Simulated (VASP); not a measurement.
# PbSe (P4/nmm) in VASP: a series of runs

Aim: see how the results for PbSe move with the level of theory and the settings. Levels: PBEsol, LDA. Tasks: single point.

All numbers are computed with VASP 6.6.1; they aren't measurements. Logs are shortened: lines on timing, memory, paths and dates and some standing lists are left out, and cuts for length are marked.

### Step 1. The cell of the first run

The structure is tetragonal, space group P4/nmm (No. 129). The conventional cell has a = 5.349 Å, b = 5.349 Å, c = 4.221 Å, α = 90.00°, β = 90.00°, γ = 90.00°. Within 4.3 Å of Pb (site symmetry 4mm) lie 8 Se at 2.99 to 3.93 Å and 6 Pb at 4.08 to 4.22 Å. Se (site symmetry -4m2) has 8 Pb at 2.99 to 3.93 Å and 4 Se at 3.78 Å within 4.0 Å.

### Step 2. Single point, PBEsol

INCAR reads:

```
PREC = Accurate ; ENCUT = 520
EDIFF = 1E-7 ; ISMEAR = 0
SIGMA = 0.05 ; LREAL = False
LASPH = True ; NELM = 80
ALGO = Normal ; ISIF = 2
LWAVE = False ; LCHARG = False
GGA = PS ; NBANDS = 28
```

KPOINTS reads:

```
Automatic mesh
0
Gamma
  6 6 8
```

POSCAR reads:

```
PbSe
1.0
    5.3494553078      0.0000000000      0.0000000000
    0.0000000000      5.3494553078      0.0000000000
    0.0000000000      0.0000000000      4.2212686564
Pb Se
2 2
Direct
    0.5000000000      0.0000000000      0.3182456201
    0.0000000000      0.5000000000      0.6817543799
    0.0000000000      0.0000000000      0.0000000000
    0.5000000000      0.5000000000      0.0000000000
```

Potentials or basis: VASP PAW PBE potentials, release 64 (Pb_d, Se).

On the command line:

```
$ cat potpaw_PBE.64/Pb_d/POTCAR potpaw_PBE.64/Se/POTCAR > POTCAR
$ mpirun -np 1 vasp_std > vasp.out
```

OUTCAR:

```text
PREC = Accurate
   ENCUT = 520
   EDIFF = 1E-7
   ISMEAR = 0
   LREAL = False
   LASPH = True
   NELM = 80
   ISIF = 2
   GGA = PS

 ion  position               nearest neighbor table
   1  0.500  0.000  0.318-   3 2.99   4 2.99   4 2.99   3 2.99   2 4.08   2 4.08   2 4.08   2 4.08

   2  0.000  0.500  0.682-   3 2.99   4 2.99   3 2.99   4 2.99   1 4.08   1 4.08   1 4.08   1 4.08

   3  0.000  0.000  0.000-   1 2.99   2 2.99   2 2.99   1 2.99
   4  0.500  0.500  0.000-   1 2.99   2 2.99   1 2.99   2 2.99

  LATTYP: Found a simple tetragonal cell.
 ALAT       =     5.3494553078
 C/A-ratio  =     0.7891025186

  Lattice vectors:

 A1 = (   5.3494553078,   0.0000000000,   0.0000000000)
 A2 = (   0.0000000000,   5.3494553078,   0.0000000000)
 A3 = (   0.0000000000,   0.0000000000,   4.2212686564)

Analysis of symmetry for initial positions (statically):
=====================================================================
 Subroutine PRICEL returns:
 Original cell was already a primitive cell.

 Routine SETGRP: Setting up the symmetry group for a
 simple tetragonal supercell.

 Subroutine GETGRP returns: Found 16 space group operations
 (whereof  8 operations were pure point group operations)
 out of a pool of 16 trial point group operations.

The static configuration has the point symmetry D_2d.
 The point group associated with its full space group is D_4h.

Analysis of symmetry for dynamics (positions and initial velocities):
=====================================================================
 Subroutine PRICEL returns:
 Original cell was already a primitive cell.

 Routine SETGRP: Setting up the symmetry group for a
 simple tetragonal supercell.

 Subroutine GETGRP returns: Found 16 space group operations
 (whereof  8 operations were pure point group operations)
 out of a pool of 16 trial point group operations.

The dynamic configuration has the point symmetry D_2d.
 The point group associated with its full space group is D_4h.

 Subroutine INISYM returns: Found 16 space group operations
 (whereof  8 operations are pure point group operations),
 and found     1 'primitive' translations

----------------------------------------------------------------------------------------

                                     Primitive cell

  volume of cell :     120.7987

  direct lattice vectors                    reciprocal lattice vectors
     5.349455308  0.000000000  0.000000000     0.186934920  0.000000000  0.000000000
     0.000000000  5.349455308  0.000000000     0.000000000  0.186934920  0.000000000
     0.000000000  0.000000000  4.221268656     0.000000000  0.000000000  0.236895607

  length of vectors
     5.349455308  5.349455308  4.221268656     0.186934920  0.186934920  0.236895607

  position of ions in fractional coordinates (direct lattice)
     0.500000000  0.000000000  0.318245620
     0.000000000  0.500000000  0.681754380
     0.000000000  0.000000000  0.000000000
     0.500000000  0.500000000  0.000000000

  ion indices of the primitive-cell ions
   primitive index   ion index
                 1           1
                 2           2
                 3           3
                 4           4

----------------------------------------------------------------------------------------

 KPOINTS: Automatic mesh

Automatic generation of k-mesh.
 Grid dimensions read from file:
 generate k-points for:    6    6    8

 Generating k-lattice:

  Cartesian coordinates                     Fractional coordinates (reciprocal lattice)
     0.031155820  0.000000000  0.000000000     0.166666667  0.000000000  0.000000000
     0.000000000  0.031155820  0.000000000     0.000000000  0.166666667  0.000000000
     0.000000000  0.000000000  0.029611951     0.000000000  0.000000000  0.125000000

  Length of vectors
     0.031155820  0.031155820  0.029611951

  Shift w.r.t. Gamma in fractional coordinates (k-lattice)
     0.000000000  0.000000000  0.000000000

 Subroutine IBZKPT returns following result:
 ===========================================

 Found     50 irreducible k-points:

 Following reciprocal coordinates:
            Coordinates               Weight
  0.000000  0.000000  0.000000      1.000000
  0.166667  0.000000  0.000000      4.000000
  0.333333  0.000000  0.000000      4.000000
  0.500000  0.000000  0.000000      2.000000
  0.166667  0.166667  0.000000      4.000000
  0.333333  0.166667  0.000000      8.000000
[... 16 lines left out ...]
  0.333333  0.000000  0.250000      8.000000
  0.500000  0.000000  0.250000      4.000000
 [... further k-points ...]
   k-points           NKPTS =     50   k-points in BZ     NKDIM =     50   number of bands    NBANDS=     28
   number of dos      NEDOS =    301   number of ions     NIONS =      4
   total plane-waves  NPLWV =  51200
   dimension x,y,z NGX =    40 NGY =   40 NGZ =   32
   dimension x,y,z NGXF=    80 NGYF=   80 NGZF=   64
   ions per type =               2   2
   NGX,Y,Z   is equivalent  to a cutoff of  12.43, 12.43, 12.60 a.u.
   NGXF,Y,Z  is equivalent  to a cutoff of  24.86, 24.86, 25.21 a.u.
 SYSTEM =  unknown system
   PREC   = accura    normal or accurate (medium, high low for compatibility)
   ISTART =      0    job   : 0-new  1-cont  2-samecut
   ICHARG =      2    charge: 1-file 2-atom 10-const
   ISPIN  =      1    spin polarized calculation?
   LNONCOLLINEAR =      F non collinear calculations
   LSORBIT =      F    spin-orbit coupling
   LASPH  =      T    aspherical Exc in radial PAW
   ENCUT  =  520.0 eV  38.22 Ry    6.18 a.u.   9.95  9.95  7.85*2*pi/ulx,y,z
   NELM   =     80;   NELMIN=  2; NELMDL= -5     # of ELM steps
   EDIFF  = 0.1E-06   stopping-criterion for ELM
   LREAL  =      F    real-space projection
   EDIFFG = 0.1E-05   stopping-criterion for IOM
   NSW    =      0    number of steps for IOM
   IBRION =     -1    ionic relax: 0-MD 1-quasi-New 2-CG
   NFREE  =      0    steps in history (QN), initial steepest desc. (CG)
   ISIF   =      2    stress and relaxation
   ISYM   =      2    0-nonsym 1-usesym 2-fastsym
   POTIM  = 0.5000    time-step for ionic-motion
   TEBEG  =    0.0;   TEEND  =   0.0 temperature during run
   PSTRESS=    0.0 pullay stress
   NELECT =      40.0000    total number of electrons
   NUPDOWN=      -1.0000    fix difference up-down
   EMIN   =  10.00;   EMAX   =-10.00  energy-range for DOS
   EFERMI =   0.00;   METHOD = LEGACY
   ISMEAR =     0;   SIGMA  =   0.05  broadening in eV -4-tet -1-fermi 0-gaus
   EFERMI_NEDOS =   21; number of points for ismear=-14 and -15
   IALGO  =     38    algorithm
   IMIX   =      4    mixing-type and parameters
     AMIX     =   0.40;   BMIX     =  1.00
     AMIX_MAG =   1.60;   BMIX_MAG =  1.00
  volume/ion in A,a.u.               =      30.20       203.80
  Fermi-wavevector in a.u.,A,eV,Ry     =   1.132594  2.140292 17.453123  1.282768
  Thomas-Fermi vector in A             =   2.269295
   LORBIT       =      0    0 simple, 1 ext, 2 COOP (PROOUT), +10 PAW based schemes
   GGA     = PS    functional components
   LHFCALC =     F    Hartree Fock is set to
   AEXX    =    0.0000 exact exchange contribution
   IVDW    =     0    specifies the selected vdW correction
   LEPSILON=     F    determine dielectric tensor
   LRPA    =     F    only Hartree local field effects (RPA)
 non-spin polarized calculation
 Gauss-broadening in eV      SIGMA  =   0.05
  energy-cutoff  :      520.00
  volume of cell :      120.80
 maximum number of plane-waves:      3280
 NGX is ok and might be reduce to    40

 number of electron      40.0000010 magnetization

 Free energy of the ion-electron system (eV)
  ---------------------------------------------------
  ext. energy  EPLUGINS =         0.00000000
  ---------------------------------------------------
  free energy    TOTEN  =       -17.08483272 eV

  energy without entropy =      -17.08483271  energy(sigma->0) =      -17.08483271

 E-fermi :   4.2180     XC(G=0):  -9.5008

 val. band max:        4.0424879014   @ k =   0.5000   0.5000   0.5000
 cond. band min:       4.4017650315   @ k =   0.1667   0.1667   0.3750
 fundamental gap:      0.3592771301
 Fermi energy:         4.2179618161

 k-point     1 :       0.0000    0.0000    0.0000
  band No.  band energies     occupation
      1     -12.5405      2.00000
      2     -12.5208      2.00000
      3     -12.5127      2.00000
      4     -12.4940      2.00000
      5     -12.4940      2.00000
      6     -12.4806      2.00000
[... 20 lines left out ...]
     27       9.6113      0.00000
     28      10.3277      0.00000

 k-point     2 :       0.1667    0.0000    0.0000
  band No.  band energies     occupation
      1     -12.5324      2.00000
      2     -12.5210      2.00000
      3     -12.5129      2.00000
      4     -12.4927      2.00000
      5     -12.4907      2.00000
      6     -12.4803      2.00000
[... 20 lines left out ...]
     27      10.1513      0.00000
     28      10.8781      0.00000

 k-point     3 :       0.3333    0.0000    0.0000
  band No.  band energies     occupation
      1     -12.5207      2.00000
      2     -12.5144      2.00000
      3     -12.5127      2.00000
      4     -12.4895      2.00000
      5     -12.4822      2.00000
      6     -12.4821      2.00000
[... 20 lines left out ...]
     27      10.8671      0.00000
     28      11.1717      0.00000

 k-point     4 :       0.5000    0.0000    0.0000
  band No.  band energies     occupation
      1     -12.5178      2.00000
      2     -12.5178      2.00000
      3     -12.4941      2.00000
      4     -12.4941      2.00000
      5     -12.4854      2.00000
      6     -12.4854      2.00000
[... 578 lines left out ...]
     27      10.5288      0.00000
     28      11.9583      0.00000

 k-point    23 :       0.3333    0.0000    0.2500
  band No.  band energies     occupation
      1     -12.5218      2.00000
      2     -12.5147      2.00000
      3     -12.5026      2.00000
      4     -12.4925      2.00000
      5     -12.4913      2.00000
      6     -12.4818      2.00000
[... 20 lines left out ...]
     27      11.6596      0.00000
     28      11.7742      0.00000

 k-point    24 :       0.5000    0.0000    0.2500
  band No.  band energies     occupation
      1     -12.5207      2.00000
      2     -12.5207      2.00000
      3     -12.4993      2.00000
      4     -12.4993      2.00000
      5     -12.4844      2.00000
      6     -12.4844      2.00000
[... 20 lines left out ...]
     27      12.1627      0.00000
     28      12.1627      0.00000

 [... further k-points ...]

------------------------ aborting loop because EDIFF is reached ----------------------------------------

  FORCE on cell =-STRESS in cart. coord.  units (eV):
  Direction    XX          YY          ZZ          XY          YZ          ZX
  --------------------------------------------------------------------------------------
  -------------------------------------------------------------------------------------
  Total       -2.0390726     -2.0390726     -1.7069380      0.0000000     -0.0000000      0.0000000
  in kB      -27.0446372    -27.0446372    -22.6394679      0.0000000     -0.0000000      0.0000000
  external PRESSURE =     -25.5762474 kB  Pullay stress =       0.0000000 kB

 VOLUME and BASIS-vectors are now :
 -----------------------------------------------------------------------------
  energy-cutoff  :      520.00
  volume of cell :      120.80
      direct lattice vectors                 reciprocal lattice vectors
     5.349455308  0.000000000  0.000000000     0.186934920  0.000000000  0.000000000
     0.000000000  5.349455308  0.000000000     0.000000000  0.186934920  0.000000000
     0.000000000  0.000000000  4.221268656     0.000000000  0.000000000  0.236895607

 POSITION                                       TOTAL-FORCE (eV/Angst)
 -----------------------------------------------------------------------------------
      2.67473      0.00000      1.34340        -0.000000      0.000000     -0.106250
      0.00000      2.67473      2.87787         0.000000     -0.000000      0.106250
      0.00000      0.00000      0.00000         0.000000     -0.000000     -0.000000
      2.67473      2.67473      0.00000         0.000000     -0.000000     -0.000000
 -----------------------------------------------------------------------------------
    total drift:                               -0.000000      0.000000      0.000000

  FREE ENERGIE OF THE ION-ELECTRON SYSTEM (eV)
  ---------------------------------------------------
  free  energy   TOTEN  =       -17.0848327156 eV

  energy  without entropy=      -17.0848327136  energy(sigma->0) =      -17.08483271
```

Wall time 2.2 min (1 thread of AMD EPYC 9755, shared host); peak memory 0.27 GiB.

Results:

| Item | Value |
| --- | --- |
| Free energy | -17.0848 eV |
| Pressure | -2.6 GPa |
| Largest force | 0.106 eV/Å |
| Band gap on the k mesh | 0.36 eV (least direct gap 0.83 eV) |

Forces in eV/Å, atoms in the order of the input:
```
Pb   0.000  0.000 -0.106
Pb   0.000  0.000  0.106
Se   0.000  0.000  0.000
Se   0.000  0.000  0.000
```

Stress tensor (GPa, compression positive):
```
-2.70  0.00  0.00
 0.00 -2.70  0.00
 0.00  0.00 -2.26
```

Levels at points of the mesh, in eV from the valence-band top:
| k point | band 17 | band 18 | band 19 | band 20 | band 21 | band 22 | band 23 | band 24 |
| --- | --- | --- | --- | --- | --- | --- | --- | --- |
| (0.00, 0.00, 0.00) | -1.32 | -1.32 | -1.04 | -0.26 | 1.95 | 3.90 | 4.49 | 4.49 |
| (0.50, 0.00, 0.00) | -1.28 | -1.28 | -0.44 | -0.44 | 1.87 | 1.87 | 4.53 | 4.53 |
| (0.50, 0.50, 0.00) | -0.69 | -0.69 | -0.11 | -0.11 | 0.72 | 0.72 | 3.27 | 3.27 |
| (0.00, 0.00, 0.50) | -1.61 | -1.41 | -1.14 | -1.14 | 0.75 | 0.99 | 1.12 | 1.12 |
| (0.50, 0.00, 0.50) | -2.24 | -2.24 | -1.22 | -1.22 | 2.30 | 2.30 | 2.67 | 2.67 |
| (0.50, 0.50, 0.50) | -3.18 | -3.18 | 0.00 | 0.00 | 3.84 | 3.84 | 4.05 | 4.05 |

Caveat: the PAW data sets were made with another functional, which shifts forces and pressure a little; spin-orbit coupling is left out, which moves the levels of the heavy elements. A k mesh can miss the band edges.

### Step 3. Single point, LDA

INCAR reads:

```
SYSTEM = PbSe
ALGO = Normal ; EDIFF = 1E-7
ENCUT = 520 ; ISIF = 2
ISMEAR = 0 ; LASPH = .True.
LCHARG = .False. ; LREAL = .False.
LWAVE = .False. ; NBANDS = 28
NELM = 100 ; PREC = Accurate
SIGMA = 0.05
```

KPOINTS reads:

```
k-points
0
Gamma
  6 6 8
  0 0 0
```

POSCAR is that of step 2.

Potentials or basis: VASP PAW LDA potentials, release 64 (Pb_d, Se).

On the command line:

```
$ cat potpaw_LDA.64/Pb_d/POTCAR potpaw_LDA.64/Se/POTCAR > POTCAR
$ mpirun -np 1 vasp_std > vasp.out
```

Run time: 2.7 min. Hardware: 1 thread of AMD EPYC 9755, shared host; peak memory 0.24 GiB.

It converged, with:

```
Free energy            : -18.0654 eV
Pressure               : -3.9 GPa
Largest force          : 0.198 eV/Å
Band gap on the k mesh : 0.32 eV (least direct gap 0.78 eV)
```

Forces on the atoms (eV/Å):
```
Pb   0.000  0.000 -0.198
Pb   0.000  0.000  0.198
Se   0.000  0.000  0.000
Se   0.000  0.000  0.000
```

Stress tensor (GPa, compression positive):
```
-4.21  0.00  0.00
 0.00 -4.21  0.00
 0.00  0.00 -3.34
```

Levels at points of the mesh, in eV from the valence-band top:
| k point | band 17 | band 18 | band 19 | band 20 | band 21 | band 22 | band 23 | band 24 |
| --- | --- | --- | --- | --- | --- | --- | --- | --- |
| (0.00, 0.00, 0.00) | -1.32 | -1.32 | -1.03 | -0.25 | 1.90 | 3.83 | 4.44 | 4.44 |
| (0.50, 0.00, 0.00) | -1.27 | -1.27 | -0.44 | -0.44 | 1.83 | 1.83 | 4.46 | 4.46 |
| (0.50, 0.50, 0.00) | -0.69 | -0.69 | -0.11 | -0.11 | 0.67 | 0.67 | 3.22 | 3.22 |
| (0.00, 0.00, 0.50) | -1.59 | -1.42 | -1.15 | -1.15 | 0.71 | 0.97 | 1.09 | 1.09 |
| (0.50, 0.00, 0.50) | -2.23 | -2.23 | -1.22 | -1.22 | 2.27 | 2.27 | 2.63 | 2.63 |
| (0.50, 0.50, 0.50) | -3.18 | -3.18 | 0.00 | 0.00 | 3.79 | 3.79 | 4.00 | 4.00 |

Caveat: the cell stands under tension; spin-orbit coupling is left out, which moves the levels of the heavy elements. A k mesh can miss the band edges.
